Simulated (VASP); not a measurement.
# BiMo2 (P6_3/mmc) in VASP: notebook

The runs below take BiMo2 through single point, with PBE.

Program: VASP 6.6.1. These are calculated values, not measurements. Logs are shortened: lines on timing, memory, paths and dates and some standing lists are left out, and cuts for length are marked.

## (1) The cell of the first run

Symmetry: P6_3/mmc, No. 194, hexagonal system. The conventional cell has a = 3.226 Å, b = 3.226 Å, c = 12.549 Å, α = 90.00°, β = 90.00°, γ = 120.00°. Within 3.3 Å of Bi (site symmetry -6m2) lie 6 Mo at 2.42 Å and 6 Bi at 3.23 Å. Mo (site symmetry 3m) has 3 Bi at 2.42 Å and 7 Mo at 3.07 to 3.23 Å within 3.3 Å.

## (2) Single point, PBE

INCAR reads:

```
PREC = Accurate ; ENCUT = 500
EDIFF = 1E-6 ; ISMEAR = 0
SIGMA = 0.1 ; LREAL = F
LASPH = T ; NELM = 120
ALGO = Normal ; ISIF = 2
LWAVE = F ; LCHARG = T
GGA = PE ; LELF = T
LVHAR = T ; NBANDS = 52
GGA_COMPAT = F
```

KPOINTS reads:

```
regular mesh
0
Gamma
  6 6 2
```

POSCAR reads:

```
BiMo2
1.0
    3.2263666249      0.0000000000      0.0000000000
   -1.6131833124      2.7941154591      0.0000000000
    0.0000000000      0.0000000000     12.5492431364
Bi Mo
2 4
Direct
    0.3333333333      0.6666666667      0.2500000000
    0.6666666667      0.3333333333      0.7500000000
    0.3333333333      0.6666666667      0.6275000000
    0.6666666667      0.3333333333      0.1275000000
    0.3333333333      0.6666666667      0.8725000000
    0.6666666667      0.3333333333      0.3725000000
```

Potentials or basis: VASP PAW PBE potentials, release 64 (Bi_d, Mo_sv).

On the command line:

```bash
$ cat potpaw_PBE.64/Bi_d/POTCAR potpaw_PBE.64/Mo_sv/POTCAR > POTCAR
$ mpirun -np 1 vasp_std > vasp.out
```

OUTCAR:

```text
PREC = Accurate
   ENCUT = 500
   EDIFF = 1E-6
   ISMEAR = 0
   LREAL = F
   LASPH = T
   NELM = 120
   ISIF = 2
   GGA = PE

 ion  position               nearest neighbor table
   1  0.333  0.667  0.250-   4 2.42   6 2.42   4 2.42   6 2.42   4 2.42   6 2.42
   2  0.667  0.333  0.750-   3 2.42   5 2.42   3 2.42   5 2.42   3 2.42   5 2.42
   3  0.333  0.667  0.627-   2 2.42   2 2.42   2 2.42   5 3.07
   4  0.667  0.333  0.127-   1 2.42   1 2.42   1 2.42   6 3.07
   5  0.333  0.667  0.873-   2 2.42   2 2.42   2 2.42   3 3.07
   6  0.667  0.333  0.373-   1 2.42   1 2.42   1 2.42   4 3.07

  LATTYP: Found a hexagonal cell.
 ALAT       =     3.2263666249
 C/A-ratio  =     3.8895899305

  Lattice vectors:

 A1 = (   3.2263666249,   0.0000000000,   0.0000000000)
 A2 = (  -1.6131833124,   2.7941154591,   0.0000000000)
 A3 = (   0.0000000000,   0.0000000000,  12.5492431364)

Analysis of symmetry for initial positions (statically):
=====================================================================
 Subroutine PRICEL returns:
 Original cell was already a primitive cell.

 Routine SETGRP: Setting up the symmetry group for a
 hexagonal supercell.

 Subroutine GETGRP returns: Found 24 space group operations
 (whereof 12 operations were pure point group operations)
 out of a pool of 24 trial point group operations.

The static configuration has the point symmetry D_3d.
 The point group associated with its full space group is D_6h.

Analysis of symmetry for dynamics (positions and initial velocities):
=====================================================================
 Subroutine PRICEL returns:
 Original cell was already a primitive cell.

 Routine SETGRP: Setting up the symmetry group for a
 hexagonal supercell.

 Subroutine GETGRP returns: Found 24 space group operations
 (whereof 12 operations were pure point group operations)
 out of a pool of 24 trial point group operations.

The dynamic configuration has the point symmetry D_3d.
 The point group associated with its full space group is D_6h.

 Subroutine INISYM returns: Found 24 space group operations
 (whereof 12 operations are pure point group operations),
 and found     1 'primitive' translations

----------------------------------------------------------------------------------------

                                     Primitive cell

  volume of cell :     113.1294

  direct lattice vectors                    reciprocal lattice vectors
     3.226366625  0.000000000  0.000000000     0.309946177  0.178947509  0.000000000
    -1.613183312  2.794115459  0.000000000     0.000000000  0.357895017  0.000000000
     0.000000000  0.000000000 12.549243136     0.000000000  0.000000000  0.079686081

  length of vectors
     3.226366625  3.226366625 12.549243136     0.357895017  0.357895017  0.079686081

  position of ions in fractional coordinates (direct lattice)
     0.333333333  0.666666667  0.250000000
     0.666666667  0.333333333  0.750000000
     0.333333333  0.666666667  0.627500000
     0.666666667  0.333333333  0.127500000
     0.333333333  0.666666667  0.872500000
     0.666666667  0.333333333  0.372500000

  ion indices of the primitive-cell ions
   primitive index   ion index
                 1           1
                 2           2
                 3           3
                 4           4
                 5           5
                 6           6

----------------------------------------------------------------------------------------

 KPOINTS: regular mesh

Automatic generation of k-mesh.
 Grid dimensions read from file:
 generate k-points for:    6    6    2

 Generating k-lattice:

  Cartesian coordinates                     Fractional coordinates (reciprocal lattice)
     0.051657696  0.029824585  0.000000000     0.166666667  0.000000000  0.000000000
     0.000000000  0.059649170  0.000000000     0.000000000  0.166666667  0.000000000
     0.000000000  0.000000000  0.039843040     0.000000000  0.000000000  0.500000000

  Length of vectors
     0.059649170  0.059649170  0.039843040

  Shift w.r.t. Gamma in fractional coordinates (k-lattice)
     0.000000000  0.000000000  0.000000000

 Subroutine IBZKPT returns following result:
 ===========================================

 Found     14 irreducible k-points:

 Following reciprocal coordinates:
            Coordinates               Weight
  0.000000  0.000000  0.000000      1.000000
  0.166667 -0.000000  0.000000      6.000000
  0.333333 -0.000000  0.000000      6.000000
  0.500000 -0.000000  0.000000      3.000000
  0.166667  0.166667  0.000000      6.000000
  0.333333  0.166667  0.000000     12.000000
  0.333333  0.333333  0.000000      2.000000
  0.000000  0.000000  0.500000      1.000000
  0.166667 -0.000000  0.500000      6.000000
  0.333333 -0.000000  0.500000      6.000000
  0.500000 -0.000000  0.500000      3.000000
  0.166667  0.166667  0.500000      6.000000
  0.333333  0.166667  0.500000     12.000000
  0.333333  0.333333  0.500000      2.000000
   k-points           NKPTS =     14   k-points in BZ     NKDIM =     14   number of bands    NBANDS=     52
   number of dos      NEDOS =    301   number of ions     NIONS =      6
   total plane-waves  NPLWV =  55296
   dimension x,y,z NGX =    24 NGY =   24 NGZ =   96
   dimension x,y,z NGXF=    48 NGYF=   48 NGZF=  192
   ions per type =               2   4
   NGX,Y,Z   is equivalent  to a cutoff of  12.37, 12.37, 12.72 a.u.
   NGXF,Y,Z  is equivalent  to a cutoff of  24.73, 24.73, 25.44 a.u.
 SYSTEM =  unknown system
   PREC   = accura    normal or accurate (medium, high low for compatibility)
   ISTART =      0    job   : 0-new  1-cont  2-samecut
   ICHARG =      2    charge: 1-file 2-atom 10-const
   ISPIN  =      1    spin polarized calculation?
   LNONCOLLINEAR =      F non collinear calculations
   LSORBIT =      F    spin-orbit coupling
   LASPH  =      T    aspherical Exc in radial PAW
   ENCUT  =  500.0 eV  36.75 Ry    6.06 a.u.   5.88  5.88 22.88*2*pi/ulx,y,z
   NELM   =    120;   NELMIN=  2; NELMDL= -5     # of ELM steps
   EDIFF  = 0.1E-05   stopping-criterion for ELM
   LREAL  =      F    real-space projection
[... 7 lines left out ...]
   TEBEG  =    0.0;   TEEND  =   0.0 temperature during run
   PSTRESS=    0.0 pullay stress
   NELECT =      86.0000    total number of electrons
   NUPDOWN=      -1.0000    fix difference up-down
   EMIN   =  10.00;   EMAX   =-10.00  energy-range for DOS
   EFERMI =   0.00;   METHOD = LEGACY
   ISMEAR =     0;   SIGMA  =   0.10  broadening in eV -4-tet -1-fermi 0-gaus
   EFERMI_NEDOS =   21; number of points for ismear=-14 and -15
   IALGO  =     38    algorithm
   IMIX   =      4    mixing-type and parameters
     AMIX     =   0.40;   BMIX     =  1.00
     AMIX_MAG =   1.60;   BMIX_MAG =  1.00
  volume/ion in A,a.u.               =      18.85       127.24
  Fermi-wavevector in a.u.,A,eV,Ry     =   1.494110  2.823458 30.373148  2.232363
  Thomas-Fermi vector in A             =   2.606424
   LORBIT       =      0    0 simple, 1 ext, 2 COOP (PROOUT), +10 PAW based schemes
   GGA     = PE    functional components
   LHFCALC =     F    Hartree Fock is set to
   AEXX    =    0.0000 exact exchange contribution
   IVDW    =     0    specifies the selected vdW correction
   LEPSILON=     F    determine dielectric tensor
   LRPA    =     F    only Hartree local field effects (RPA)
 non-spin polarized calculation
 Gauss-broadening in eV      SIGMA  =   0.10
  energy-cutoff  :      500.00
  volume of cell :      113.13
 maximum number of plane-waves:      2904
 NGX is ok and might be reduce to    24

 number of electron      85.9999989 magnetization

 Free energy of the ion-electron system (eV)
  ---------------------------------------------------
  ext. energy  EPLUGINS =         0.00000000
  ---------------------------------------------------
  free energy    TOTEN  =       -33.07431037 eV

  energy without entropy =      -33.04581819  energy(sigma->0) =      -33.06006428

 E-fermi :  11.2153     XC(G=0): -12.2064

 val. band max:       11.2148529360   @ k =   0.1667   0.1667   0.5000
 cond. band min:      11.2386078542   @ k =   0.5000  -0.0000   0.0000
 fundamental gap:      0.0237549182
 Fermi energy:        11.2153431476

 k-point     1 :       0.0000    0.0000    0.0000
  band No.  band energies     occupation
      1     -49.6447      2.00000
      2     -49.6421      2.00000
      3     -49.6197      2.00000
      4     -49.6171      2.00000
      5     -24.2459      2.00000
      6     -24.2077      2.00000
[... 44 lines left out ...]
     51      12.9795      0.00000
     52      14.0824      0.00000

 k-point     2 :       0.1667   -0.0000    0.0000
  band No.  band energies     occupation
      1     -49.6358      2.00000
      2     -49.6335      2.00000
      3     -49.6128      2.00000
      4     -49.6105      2.00000
      5     -24.2251      2.00000
      6     -24.1921      2.00000
[... 44 lines left out ...]
     51      13.5078      0.00000
     52      15.6623      0.00000

 k-point     3 :       0.3333   -0.0000    0.0000
  band No.  band energies     occupation
      1     -49.6179      2.00000
      2     -49.6164      2.00000
      3     -49.5988      2.00000
      4     -49.5973      2.00000
      5     -24.1825      2.00000
      6     -24.1630      2.00000
[... 44 lines left out ...]
     51      13.7902      0.00000
     52      15.1658      0.00000
[... 496 lines left out ...]
 k-point    13 :       0.3333    0.1667    0.5000
  band No.  band energies     occupation
      1     -49.6084      2.00000
      2     -49.6084      2.00000
      3     -49.5912      2.00000
      4     -49.5912      2.00000
      5     -24.1541      2.00000
      6     -24.1541      2.00000
[... 44 lines left out ...]
     51      14.4600      0.00000
     52      14.4600      0.00000

 k-point    14 :       0.3333    0.3333    0.5000
  band No.  band energies     occupation
      1     -49.6040      2.00000
      2     -49.6040      2.00000
      3     -49.5878      2.00000
      4     -49.5878      2.00000
      5     -24.1441      2.00000
      6     -24.1441      2.00000
[... 44 lines left out ...]
     51      14.8488      0.00000
     52      14.8488      0.00000

------------------------ aborting loop because EDIFF is reached ----------------------------------------

  FORCE on cell =-STRESS in cart. coord.  units (eV):
  Direction    XX          YY          ZZ          XY          YZ          ZX
  --------------------------------------------------------------------------------------
  -------------------------------------------------------------------------------------
  Total       41.4285358     41.4285358     47.2343167      0.0000000      0.0000000      0.0000000
  in kB      586.7249667    586.7249667    668.9484033      0.0000000      0.0000000      0.0000000
  external PRESSURE =     614.1327789 kB  Pullay stress =       0.0000000 kB

 VOLUME and BASIS-vectors are now :
 -----------------------------------------------------------------------------
  energy-cutoff  :      500.00
  volume of cell :      113.13
      direct lattice vectors                 reciprocal lattice vectors
     3.226366625  0.000000000  0.000000000     0.309946177  0.178947509  0.000000000
    -1.613183312  2.794115459  0.000000000     0.000000000  0.357895017  0.000000000
     0.000000000  0.000000000 12.549243136     0.000000000  0.000000000  0.079686081

 POSITION                                       TOTAL-FORCE (eV/Angst)
 -----------------------------------------------------------------------------------
     -0.00000      1.86274      3.13731         0.000000     -0.000000      0.000000
      1.61318      0.93137      9.41193        -0.000000      0.000000      0.000000
     -0.00000      1.86274      7.87465        -0.000000     -0.000000    -10.690392
      1.61318      0.93137      1.60003         0.000000      0.000000    -10.690392
     -0.00000      1.86274     10.94921        -0.000000     -0.000000     10.690392
      1.61318      0.93137      4.67459         0.000000      0.000000     10.690392
 -----------------------------------------------------------------------------------
    total drift:                               -0.000000      0.000000     -0.000000

  FREE ENERGIE OF THE ION-ELECTRON SYSTEM (eV)
  ---------------------------------------------------
  free  energy   TOTEN  =       -33.0743103690 eV

  energy  without entropy=      -33.0458181889  energy(sigma->0) =      -33.06006428
```

It took 2.7 min on 1 thread of Intel Xeon 8481C, shared host; peak memory 0.25 GiB.

Results:

```
Free energy            : -33.0743 eV
Pressure               : 61.4 GPa
Largest force          : 10.690 eV/Å
Band gap on the k mesh : zero (bands 43 and 44 overlap by 0.86 eV)
```

Forces on the atoms (eV/Å):
```
Bi    0.000   0.000   0.000
Bi    0.000   0.000   0.000
Mo    0.000   0.000 -10.690
Mo    0.000   0.000 -10.690
Mo    0.000   0.000  10.690
Mo    0.000   0.000  10.690
```

Stress tensor (GPa, compression positive):
```
58.67  0.00  0.00
 0.00 58.67  0.00
 0.00  0.00 66.89
```

Levels at points of the mesh, in eV from the Fermi level:
```
           k point  band 39  band 40  band 41  band 42  band 43  band 44  band 45  band 46  band 47  band 48
(0.00, 0.00, 0.00)    -0.63    -0.63    -0.62    -0.62    -0.32    -0.32    -0.06    -0.06     0.54     0.54
(0.50, 0.00, 0.00)    -0.86    -0.16     0.02     0.04     0.30     0.82     1.52     1.55     1.75     1.79
(0.00, 0.00, 0.50)    -0.63    -0.63    -0.63    -0.63    -0.19    -0.19    -0.19    -0.19     0.61     0.61
(0.50, 0.00, 0.50)    -0.66    -0.66     0.15     0.15     0.54     0.54     1.54     1.54     1.72     1.72
```

Caveat: the k points lie up to 0.37 Å⁻¹ apart, too coarse for converged energies and pressures of a metal; spin-orbit coupling is left out, which moves the levels of the heavy elements; forces of over 1 eV/Å act on the atoms, so gaps and moduli don't describe the material at rest.

## (3) Single point, PBE

This run uses another cell than the first one, of 20.74 Å³/atom.

INCAR reads:

```
SYSTEM = BiMo2
  PREC = Accurate
  ENCUT = 520
  EDIFF = 1E-7
  ISMEAR = 0
  SIGMA = 0.1
  LREAL = .FALSE.
  LASPH = .TRUE.
  NELM = 60
  ALGO = Normal
  ISIF = 2
  LWAVE = .FALSE.
  LCHARG = .FALSE.
  GGA = PE
  NBANDS = 52
```

KPOINTS reads:

```
regular mesh
0
G
  6 6 2
  0 0 0
```

POSCAR reads:

```
BiMo2
1.0
    3.2627824509      0.0000000000      0.0000000000
   -1.6313912254      2.8256524895      0.0000000000
    0.0000000000      0.0000000000     13.4955848611
Bi Mo
2 4
Direct
    0.3333333333      0.6666666667      0.2500000000
    0.6666666667      0.3333333333      0.7500000000
    0.3333333333      0.6666666667      0.5606829867
    0.6666666667      0.3333333333      0.0606829867
    0.3333333333      0.6666666667      0.9393170133
    0.6666666667      0.3333333333      0.4393170133
```

Potentials or basis: VASP PAW PBE potentials, release 64 (Bi_d, Mo_sv).

On the command line:

```bash
$ cat potpaw_PBE.64/Bi_d/POTCAR potpaw_PBE.64/Mo_sv/POTCAR > POTCAR
$ mpirun -np 1 vasp_std > vasp.out
```

Run time: 1.8 min. Hardware: 1 thread of Oxide Virtual Turin-like, shared host; peak memory 0.22 GiB.

It converged, with:

```
Free energy            : -48.3889 eV
Pressure               : 0.2 GPa
Largest force          : 0.020 eV/Å
Band gap on the k mesh : zero (bands 43 and 44 overlap by 2.18 eV)
```

Forces in eV/Å, atoms in the order of the input:
```
Bi   0.000  0.000  0.000
Bi   0.000  0.000  0.000
Mo   0.000  0.000  0.020
Mo   0.000  0.000  0.020
Mo   0.000  0.000 -0.020
Mo   0.000  0.000 -0.020
```

Stress tensor (GPa, compression positive):
```
0.19 0.00 0.00
0.00 0.19 0.00
0.00 0.00 0.32
```

Levels at points of the mesh, in eV from the Fermi level:
| k point | band 40 | band 41 | band 42 | band 43 | band 44 | band 45 | band 46 | band 47 |
| --- | --- | --- | --- | --- | --- | --- | --- | --- |
| (0.00, 0.00, 0.00) | -2.00 | -1.94 | -1.94 | 1.53 | 1.53 | 1.78 | 1.78 | 1.84 |
| (0.50, 0.00, 0.00) | -1.17 | 0.13 | 0.21 | 0.49 | 0.79 | 0.88 | 1.32 | 1.44 |
| (0.00, 0.00, 0.50) | -1.97 | -1.97 | -1.97 | 1.65 | 1.65 | 1.65 | 1.65 | 1.99 |
| (0.50, 0.00, 0.50) | -1.60 | 0.12 | 0.12 | 0.86 | 0.86 | 1.32 | 1.32 | 1.44 |

Caveat: the k points lie up to 0.37 Å⁻¹ apart, too coarse for converged energies and pressures of a metal; spin-orbit coupling is left out, which moves the levels of the heavy elements.

## (4) Single point, PBE

This run uses another cell than the first one, of 20.88 Å³/atom.

INCAR reads:

```
SYSTEM = BiMo2
PREC = Accurate
ENCUT = 520
EDIFF = 1E-6
ISMEAR = 0
SIGMA = 0.1
LREAL = .False.
LASPH = .True.
NELM = 100
ALGO = Fast
ISIF = 2
LWAVE = .False.
LCHARG = .False.
GGA = PE
NBANDS = 52
```

KPOINTS reads:

```
Automatic mesh
0
Gamma
  12 12 4
  0 0 0
```

POSCAR reads:

```
BiMo2
1.0
    3.2491370754      0.0000000000      0.0000000000
   -1.6245685377      2.8138352477      0.0000000000
    0.0000000000      0.0000000000     13.7020396637
Bi Mo
2 4
Direct
    0.3333333333      0.6666666667      0.2500000000
    0.6666666667      0.3333333333      0.7500000000
    0.3333333333      0.6666666667      0.5599212523
    0.6666666667      0.3333333333      0.0599212523
    0.3333333333      0.6666666667      0.9400787477
    0.6666666667      0.3333333333      0.4400787477
```

On the command line:

```bash
$ cat potpaw_PBE.64/Bi_d/POTCAR potpaw_PBE.64/Mo_sv/POTCAR > POTCAR
$ mpirun -np 1 vasp_std > vasp.out
```

Wall time 9.3 min (1 thread of Oxide Virtual Turin-like, shared host); peak memory 0.4 GiB.

Results (log left out):

```
Free energy            : -48.3334 eV
Pressure               : 0.3 GPa
Largest force          : 0.056 eV/Å
Band gap on the k mesh : zero (bands 43 and 44 overlap by 2.27 eV)
```

Forces on the atoms (eV/Å):
```
Bi   0.000  0.000  0.000
Bi   0.000  0.000  0.000
Mo   0.000  0.000  0.056
Mo   0.000  0.000  0.056
Mo   0.000  0.000 -0.056
Mo   0.000  0.000 -0.056
```

Stress tensor (GPa, compression positive):
```
0.21 0.00 0.00
0.00 0.21 0.00
0.00 0.00 0.36
```

Levels at points of the mesh, in eV from the Fermi level:
| k point | band 41 | band 42 | band 43 | band 44 | band 45 | band 46 |
| --- | --- | --- | --- | --- | --- | --- |
| (0.00, 0.00, 0.00) | -1.90 | -1.90 | 1.63 | 1.63 | 1.83 | 1.83 |
| (0.50, 0.00, 0.00) | 0.13 | 0.24 | 0.70 | 0.76 | 0.92 | 1.42 |
| (0.00, 0.00, 0.50) | -1.92 | -1.92 | 1.73 | 1.73 | 1.73 | 1.73 |
| (0.50, 0.00, 0.50) | 0.14 | 0.14 | 1.03 | 1.03 | 1.32 | 1.32 |

Caveat: spin-orbit coupling is left out, which moves the levels of the heavy elements.

## (5) The runs side by side

```tsv
cell	k mesh	cutoff (eV)	gap on the mesh (eV)	pressure (GPa)	largest force (eV/Å)
a = 3.226, b = 3.226, c = 12.549 Å, angles 90.0, 90.0, 120.0°, 6 atoms, atomic positions A	6 × 6 × 2	500	none	61.4	10.69
a = 3.263, b = 3.263, c = 13.496 Å, angles 90.0, 90.0, 120.0°, 6 atoms, atomic positions B	6 × 6 × 2	520	none	0.2	0.02
a = 3.249, b = 3.249, c = 13.702 Å, angles 90.0, 90.0, 120.0°, 6 atoms, atomic positions C	12 × 12 × 4	520	none	0.3	0.06
```

Alike in all rows: task single point; level PBE; potentials or basis VASP PAW PBE potentials, release 64 (Bi_d, Mo_sv); no spin polarisation; smearing gaussian 0.1 eV.

Caveats: some runs use coarse meshes; spin-orbit coupling is left out, which moves the levels of the heavy elements; forces of over 1 eV/Å act on the atoms, so gaps and moduli don't describe the material at rest (at least some runs).

Absolute energies hang on the potentials; compare differences alone.

The gap in the log of VASP goes by the Fermi energy; the results here count the filled bands.